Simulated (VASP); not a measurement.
Here is a VASP 6.6.1 calculation.

Contents of INCAR:

```
ALGO = Normal ; EDIFF = 1E-8
ENCUT = 520 ; GGA = PS
ISIF = 2 ; ISMEAR = -1
LASPH = T ; LCHARG = F
LEFG = T ; LREAL = F
LWAVE = F ; NBANDS = 15
NELM = 100 ; PREC = Accurate
SIGMA = 0.08
```

The input KPOINTS:

```
k-points
0
Gamma
  17 17 10
```

Contents of POSCAR:

```
Os
1.0
    2.7340999755      0.0136704999      0.0136704999
   -1.3552109876      2.3609647854      0.0050037502
    0.0215985000      0.0215985000      4.3197000000
Os
2
Direct
    0.3333333333      0.6666666667      0.2500000000
    0.6666666667      0.3333333333      0.7500000000
```

Potentials or basis: VASP PAW PBE potentials, release 64 (Os).

Command:

```sh
$ cat potpaw_PBE.64/Os/POTCAR > POTCAR
$ mpirun -np 1 vasp_std > vasp.out
```

Estimate the largest force.

0.012 eV/Å.

What does it give for the pressure?

-2.2 GPa.

What does it give for the band gap on the k mesh?

Zero (bands 8 and 9 overlap by 4.03 eV).

Electric field gradients, principal values (V/Å²):
```csv
atom,least,middle,greatest (by size)
1 Os,28.144,54.593,-82.736
2 Os,28.144,54.593,-82.736
```

Caveat: the cell differs from its parent crystal (equal xy, yz and zx shear strains of +1 %); without QUAD_EFG the Cq values of the log hold for a quadrupole moment of 1 mb, not for the nuclei; the PAW data sets were made with another functional, which shifts forces and pressure a little; spin-orbit coupling is left out, which moves the levels of the heavy elements.

The VASP run behind this (2 atoms in its input) took 9.2 min of wall time on one MPI rank of Intel Xeon 8481C. The host was shared with other jobs, which can slow a run.
